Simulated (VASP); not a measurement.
# GaN (F-43m) in VASP: a series of runs

GaN is run at these levels: PBE; tasks: single point.

Everything below comes from runs of VASP 6.6.1. Logs are shortened: lines on timing, memory, paths and dates and some standing lists are left out, and cuts for length are marked.

## 1. The cell of the first run

Symmetry: F-43m, No. 216, cubic system. The conventional cell has a = 4.548 Å, b = 4.548 Å, c = 4.548 Å, α = 90.00°, β = 90.00°, γ = 90.00°. Within 2.6 Å of Ga (site symmetry -43m) lie 4 N at 1.97 Å. N (site symmetry -43m) has 4 Ga at 1.97 Å within 2.6 Å.

## 2. Single point, PBE

Contents of INCAR:

```
PREC = Accurate ; ENCUT = 600
EDIFF = 1E-6 ; ISMEAR = 0
SIGMA = 0.02 ; LREAL = False
LASPH = True ; NELM = 120
ALGO = Normal ; ISIF = 2
LWAVE = False ; LCHARG = False
GGA = PE ; NBANDS = 16
GGA_COMPAT = False
```

Contents of KPOINTS:

```
Automatic mesh
0
Gamma
  10 10 10
```

Contents of POSCAR:

```
GaN
1.0
    0.0000000000      2.2742385014      2.2742385014
    2.2742385014      0.0000000000      2.2742385014
    2.2742385014      2.2742385014      0.0000000000
Ga N
1 1
Direct
    0.0000000000      0.0000000000      0.0000000000
    0.2500000000      0.2500000000      0.2500000000
```

Potentials or basis: VASP PAW PBE potentials, release 64 (Ga_d, N).

Command:

```console
$ cat potpaw_PBE.64/Ga_d/POTCAR potpaw_PBE.64/N/POTCAR > POTCAR
$ mpirun -np 1 vasp_std > vasp.out
```

OUTCAR:

```text
PREC = Accurate
   ENCUT = 600
   EDIFF = 1E-6
   ISMEAR = 0
   LREAL = False
   LASPH = True
   NELM = 120
   ISIF = 2
   GGA = PE

 ion  position               nearest neighbor table
   1  0.000  0.000  0.000-   2 1.97   2 1.97   2 1.97   2 1.97
   2  0.250  0.250  0.250-   1 1.97   1 1.97   1 1.97   1 1.97

  LATTYP: Found a face centered cubic cell.
 ALAT       =     4.5484770028

  Lattice vectors:

 A1 = (   0.0000000000,   2.2742385014,   2.2742385014)
 A2 = (   2.2742385014,   0.0000000000,   2.2742385014)
 A3 = (   2.2742385014,   2.2742385014,   0.0000000000)

Analysis of symmetry for initial positions (statically):
=====================================================================
 Subroutine PRICEL returns:
 Original cell was already a primitive cell.

 Routine SETGRP: Setting up the symmetry group for a
 face centered cubic supercell.

 Subroutine GETGRP returns: Found 24 space group operations
 (whereof 24 operations were pure point group operations)
 out of a pool of 48 trial point group operations.

The static configuration has the point symmetry T_d .

Analysis of symmetry for dynamics (positions and initial velocities):
=====================================================================
 Subroutine PRICEL returns:
 Original cell was already a primitive cell.

 Routine SETGRP: Setting up the symmetry group for a
 face centered cubic supercell.

 Subroutine GETGRP returns: Found 24 space group operations
 (whereof 24 operations were pure point group operations)
 out of a pool of 48 trial point group operations.

The dynamic configuration has the point symmetry T_d .

 Subroutine INISYM returns: Found 24 space group operations
 (whereof 24 operations are pure point group operations),
 and found     1 'primitive' translations

----------------------------------------------------------------------------------------

                                     Primitive cell

  volume of cell :      23.5255

  direct lattice vectors                    reciprocal lattice vectors
     0.000000000  2.274238501  2.274238501    -0.219853810  0.219853810  0.219853810
     2.274238501  0.000000000  2.274238501     0.219853810 -0.219853810  0.219853810
     2.274238501  2.274238501  0.000000000     0.219853810  0.219853810 -0.219853810

  length of vectors
     3.216258933  3.216258933  3.216258933     0.380797970  0.380797970  0.380797970

  position of ions in fractional coordinates (direct lattice)
     0.000000000  0.000000000  0.000000000
     0.250000000  0.250000000  0.250000000

  ion indices of the primitive-cell ions
   primitive index   ion index
                 1           1
                 2           2

----------------------------------------------------------------------------------------

 KPOINTS: Automatic mesh

Automatic generation of k-mesh.
 Grid dimensions read from file:
 generate k-points for:   10   10   10

 Generating k-lattice:

  Cartesian coordinates                     Fractional coordinates (reciprocal lattice)
    -0.021985381  0.021985381  0.021985381     0.100000000  0.000000000  0.000000000
     0.021985381 -0.021985381  0.021985381     0.000000000  0.100000000  0.000000000
     0.021985381  0.021985381 -0.021985381     0.000000000  0.000000000  0.100000000

  Length of vectors
     0.038079797  0.038079797  0.038079797

  Shift w.r.t. Gamma in fractional coordinates (k-lattice)
     0.000000000  0.000000000  0.000000000

 Subroutine IBZKPT returns following result:
 ===========================================

 Found     47 irreducible k-points:

 Following reciprocal coordinates:
            Coordinates               Weight
  0.000000  0.000000  0.000000      1.000000
  0.100000  0.000000  0.000000      8.000000
  0.200000  0.000000  0.000000      8.000000
  0.300000  0.000000  0.000000      8.000000
  0.400000  0.000000  0.000000      8.000000
  0.500000  0.000000  0.000000      4.000000
[... 16 lines left out ...]
  0.300000  0.300000  0.000000      6.000000
  0.400000  0.300000  0.000000     24.000000
 [... further k-points ...]
   k-points           NKPTS =     47   k-points in BZ     NKDIM =     47   number of bands    NBANDS=     16
   number of dos      NEDOS =    301   number of ions     NIONS =      2
   total plane-waves  NPLWV =  21952
   dimension x,y,z NGX =    28 NGY =   28 NGZ =   28
   dimension x,y,z NGXF=    56 NGYF=   56 NGZF=   56
   ions per type =               1   1
   NGX,Y,Z   is equivalent  to a cutoff of  14.47, 14.47, 14.47 a.u.
   NGXF,Y,Z  is equivalent  to a cutoff of  28.95, 28.95, 28.95 a.u.
 SYSTEM =  unknown system
   PREC   = accura    normal or accurate (medium, high low for compatibility)
   ISTART =      0    job   : 0-new  1-cont  2-samecut
   ICHARG =      2    charge: 1-file 2-atom 10-const
   ISPIN  =      1    spin polarized calculation?
   LNONCOLLINEAR =      F non collinear calculations
   LSORBIT =      F    spin-orbit coupling
   LASPH  =      T    aspherical Exc in radial PAW
   ENCUT  =  600.0 eV  44.10 Ry    6.64 a.u.   6.42  6.42  6.42*2*pi/ulx,y,z
   NELM   =    120;   NELMIN=  2; NELMDL= -5     # of ELM steps
   EDIFF  = 0.1E-05   stopping-criterion for ELM
   LREAL  =      F    real-space projection
   EDIFFG = 0.1E-04   stopping-criterion for IOM
   NSW    =      0    number of steps for IOM
   IBRION =     -1    ionic relax: 0-MD 1-quasi-New 2-CG
   NFREE  =      0    steps in history (QN), initial steepest desc. (CG)
   ISIF   =      2    stress and relaxation
   ISYM   =      2    0-nonsym 1-usesym 2-fastsym
   POTIM  = 0.5000    time-step for ionic-motion
   TEBEG  =    0.0;   TEEND  =   0.0 temperature during run
   PSTRESS=    0.0 pullay stress
   NELECT =      18.0000    total number of electrons
   NUPDOWN=      -1.0000    fix difference up-down
   EMIN   =  10.00;   EMAX   =-10.00  energy-range for DOS
   EFERMI =   0.00;   METHOD = LEGACY
   ISMEAR =     0;   SIGMA  =   0.02  broadening in eV -4-tet -1-fermi 0-gaus
   EFERMI_NEDOS =   21; number of points for ismear=-14 and -15
   IALGO  =     38    algorithm
   IMIX   =      4    mixing-type and parameters
     AMIX     =   0.40;   BMIX     =  1.00
     AMIX_MAG =   1.60;   BMIX_MAG =  1.00
  volume/ion in A,a.u.               =      11.76        79.38
  Fermi-wavevector in a.u.,A,eV,Ry     =   1.497337  2.829557 30.504523  2.242019
  Thomas-Fermi vector in A             =   2.609238
   LORBIT       =      0    0 simple, 1 ext, 2 COOP (PROOUT), +10 PAW based schemes
   GGA     = PE    functional components
   LHFCALC =     F    Hartree Fock is set to
   AEXX    =    0.0000 exact exchange contribution
   IVDW    =     0    specifies the selected vdW correction
   LEPSILON=     F    determine dielectric tensor
   LRPA    =     F    only Hartree local field effects (RPA)
 non-spin polarized calculation
 Gauss-broadening in eV      SIGMA  =   0.02
  energy-cutoff  :      600.00
  volume of cell :       23.53
 maximum number of plane-waves:       801
 NGX is ok and might be reduce to    28

 number of electron      18.0000002 magnetization

 Free energy of the ion-electron system (eV)
  ---------------------------------------------------
  ext. energy  EPLUGINS =         0.00000000
  ---------------------------------------------------
  free energy    TOTEN  =       -12.15504172 eV

  energy without entropy =      -12.15504172  energy(sigma->0) =      -12.15504172

 E-fermi :   5.0765     XC(G=0): -11.5208

 val. band max:        4.9868813563   @ k =   0.0000   0.0000   0.0000
 cond. band min:       6.5339356181   @ k =   0.0000   0.0000   0.0000
 fundamental gap:      1.5470542618
 Fermi energy:         5.0765164883

 k-point     1 :       0.0000    0.0000    0.0000
  band No.  band energies     occupation
      1     -10.7166      2.00000
      2      -8.4361      2.00000
      3      -8.4361      2.00000
      4      -8.4361      2.00000
      5      -8.1432      2.00000
      6      -8.1432      2.00000
[... 8 lines left out ...]
     15      23.6341      0.00000
     16      23.6341      0.00000

 k-point     2 :       0.1000    0.0000    0.0000
  band No.  band energies     occupation
      1     -10.6131      2.00000
      2      -8.4236      2.00000
      3      -8.4236      2.00000
      4      -8.3951      2.00000
      5      -8.1444      2.00000
      6      -8.1444      2.00000
[... 8 lines left out ...]
     15      22.3531      0.00000
     16      22.3531      0.00000

 k-point     3 :       0.2000    0.0000    0.0000
  band No.  band energies     occupation
      1     -10.3564      2.00000
      2      -8.3945      2.00000
      3      -8.3945      2.00000
      4      -8.2260      2.00000
      5      -8.1432      2.00000
      6      -8.1432      2.00000
[... 8 lines left out ...]
     15      21.5946      0.00000
     16      21.5946      0.00000

 k-point     4 :       0.3000    0.0000    0.0000
  band No.  band energies     occupation
      1     -10.0930      2.00000
      2      -8.3687      2.00000
      3      -8.3687      2.00000
      4      -8.1306      2.00000
      5      -8.1306      2.00000
      6      -7.8257      2.00000
[... 8 lines left out ...]
     15      22.0420      0.00000
     16      22.0420      0.00000

 k-point     5 :       0.4000    0.0000    0.0000
  band No.  band energies     occupation
      1      -9.9421      2.00000
      2      -8.3576      2.00000
      3      -8.3576      2.00000
      4      -8.1099      2.00000
      5      -8.1099      2.00000
      6      -7.2340      2.00000
[... 8 lines left out ...]
     15      23.3731      0.00000
     16      23.3731      0.00000

 k-point     6 :       0.5000    0.0000    0.0000
  band No.  band energies     occupation
      1      -9.8997      2.00000
      2      -8.3555      2.00000
      3      -8.3555      2.00000
      4      -8.0995      2.00000
      5      -8.0995      2.00000
      6      -6.8954      2.00000
[... 8 lines left out ...]
     15      24.3221      0.00000
     16      24.3221      0.00000

 k-point     7 :       0.1000    0.1000    0.0000
  band No.  band energies     occupation
      1     -10.5791      2.00000
      2      -8.4123      2.00000
      3      -8.4123      2.00000
      4      -8.3962      2.00000
      5      -8.1524      2.00000
      6      -8.1365      2.00000
[... 8 lines left out ...]
     15      23.6046      0.00000
     16      24.3182      0.00000

 k-point     8 :       0.2000    0.1000    0.0000
  band No.  band energies     occupation
      1     -10.3752      2.00000
      2      -8.3927      2.00000
      3      -8.3821      2.00000
      4      -8.2829      2.00000
      5      -8.1470      2.00000
      6      -8.1297      2.00000
[... 8 lines left out ...]
     15      23.3573      0.00000
     16      23.5002      0.00000

 k-point     9 :       0.3000    0.1000    0.0000
  band No.  band energies     occupation
      1     -10.1195      2.00000
      2      -8.3698      2.00000
      3      -8.3525      2.00000
      4      -8.1824      2.00000
      5      -8.1179      2.00000
      6      -7.9097      2.00000
[... 8 lines left out ...]
     15      22.5333      0.00000
     16      23.4501      0.00000
[... 172 lines left out ...]
 k-point    19 :       0.5000    0.2000    0.0000
  band No.  band energies     occupation
      1      -9.8326      2.00000
      2      -8.3396      2.00000
      3      -8.2843      2.00000
      4      -8.1797      2.00000
      5      -8.0959      2.00000
      6      -6.7853      2.00000
[... 8 lines left out ...]
     15      24.9361      0.00000
     16      25.2836      0.00000

 k-point    20 :      -0.4000    0.2000    0.0000
  band No.  band energies     occupation
      1      -9.8266      2.00000
      2      -8.3446      2.00000
      3      -8.2899      2.00000
      4      -8.1520      2.00000
      5      -8.1180      2.00000
      6      -6.6683      2.00000
[... 8 lines left out ...]
     15      23.3686      0.00000
     16      24.9576      0.00000

 k-point    21 :      -0.3000    0.2000    0.0000
  band No.  band energies     occupation
      1      -9.8808      2.00000
      2      -8.3464      2.00000
      3      -8.3065      2.00000
      4      -8.1489      2.00000
      5      -8.1440      2.00000
      6      -7.1069      2.00000
[... 8 lines left out ...]
     15      21.9940      0.00000
     16      25.2782      0.00000

 k-point    22 :      -0.2000    0.2000    0.0000
  band No.  band energies     occupation
      1     -10.0127      2.00000
      2      -8.3533      2.00000
      3      -8.3403      2.00000
      4      -8.1633      2.00000
      5      -8.1501      2.00000
      6      -7.6567      2.00000
[... 8 lines left out ...]
     15      22.0811      0.00000
     16      25.2069      0.00000

 k-point    23 :       0.3000    0.3000    0.0000
  band No.  band energies     occupation
      1      -9.9372      2.00000
      2      -8.2935      2.00000
      3      -8.2614      2.00000
      4      -8.2614      2.00000
      5      -8.0968      2.00000
      6      -7.6337      2.00000
[... 8 lines left out ...]
     15      26.7563      0.00000
     16      26.9878      0.00000

 k-point    24 :       0.4000    0.3000    0.0000
  band No.  band energies     occupation
      1      -9.8392      2.00000
      2      -8.3123      2.00000
      3      -8.2297      2.00000
      4      -8.2296      2.00000
      5      -8.0873      2.00000
      6      -7.1863      2.00000
[... 8 lines left out ...]
     15      26.8470      0.00000
     16      27.1162      0.00000

 [... further k-points ...]

------------------------ aborting loop because EDIFF is reached ----------------------------------------

  FORCE on cell =-STRESS in cart. coord.  units (eV):
  Direction    XX          YY          ZZ          XY          YZ          ZX
  --------------------------------------------------------------------------------------
  -------------------------------------------------------------------------------------
  Total       -0.0061812     -0.0061812     -0.0061812      0.0000000     -0.0000000     -0.0000000
  in kB       -0.4209644     -0.4209644     -0.4209644      0.0000000     -0.0000000     -0.0000000
  external PRESSURE =      -0.4209644 kB  Pullay stress =       0.0000000 kB

 VOLUME and BASIS-vectors are now :
 -----------------------------------------------------------------------------
  energy-cutoff  :      600.00
  volume of cell :       23.53
      direct lattice vectors                 reciprocal lattice vectors
     0.000000000  2.274238501  2.274238501    -0.219853810  0.219853810  0.219853810
     2.274238501  0.000000000  2.274238501     0.219853810 -0.219853810  0.219853810
     2.274238501  2.274238501  0.000000000     0.219853810  0.219853810 -0.219853810

 POSITION                                       TOTAL-FORCE (eV/Angst)
 -----------------------------------------------------------------------------------
      0.00000      0.00000      0.00000         0.000000      0.000000      0.000000
      1.13712      1.13712      1.13712        -0.000000     -0.000000      0.000000
 -----------------------------------------------------------------------------------
    total drift:                                0.000000      0.000000      0.000000

  FREE ENERGIE OF THE ION-ELECTRON SYSTEM (eV)
  ---------------------------------------------------
  free  energy   TOTEN  =       -12.1550417213 eV

  energy  without entropy=      -12.1550417213  energy(sigma->0) =      -12.15504172
```

It took 36 s on 1 thread of AMD EPYC 7R43 (Zen 3), shared host; peak memory 0.13 GiB.

Results:

```yaml
Free_energy: -12.1550 eV
Pressure: 0.0 GPa
Band_gap_on_the_k_mesh: 1.55 eV
```

## 3. Single point, PBE

Contents of INCAR:

```
SYSTEM = GaN
PREC = Accurate
ENCUT = 600
EDIFF = 1E-6
ISMEAR = 0
SIGMA = 0.02
LREAL = .False.
LASPH = .True.
NELM = 120
ALGO = Normal
ISIF = 2
LWAVE = .False.
LCHARG = .False.
GGA = PE
NBANDS = 16
GGA_COMPAT = .False.
```

Contents of KPOINTS:

```
regular mesh
0
Gamma
  10 10 10
  0 0 0
```

POSCAR is that of step 2.

Potentials or basis: VASP PAW PBE potentials, release 64 (Ga_d, N).

Command:

```console
$ cat potpaw_PBE.64/Ga_d/POTCAR potpaw_PBE.64/N/POTCAR > POTCAR
$ mpirun -np 1 vasp_std > vasp.out
```

Wall time 33 s (1 thread of AMD EPYC 7R43 (Zen 3), shared host); peak memory 0.13 GiB.

It converged, with:

```
Free energy            : -12.1550 eV
Pressure               : 0.0 GPa
Band gap on the k mesh : 1.55 eV
```

Levels at points of the mesh, in eV from the valence-band top:
| k point | band 5 | band 6 | band 7 | band 8 | band 9 | band 10 | band 11 | band 12 | band 13 | band 14 |
| --- | --- | --- | --- | --- | --- | --- | --- | --- | --- | --- |
| (0.00, 0.00, 0.00) | -13.13 | -13.13 | 0.00 | 0.00 | 0.00 | 1.55 | 10.13 | 10.13 | 10.13 | 17.23 |
| (0.50, 0.00, 0.00) | -13.09 | -11.88 | -6.86 | -0.93 | -0.93 | 4.45 | 8.59 | 10.22 | 10.22 | 15.40 |
| (0.50, 0.50, 0.00) | -13.06 | -11.45 | -6.01 | -2.61 | -2.61 | 3.34 | 6.50 | 11.52 | 13.67 | 13.67 |
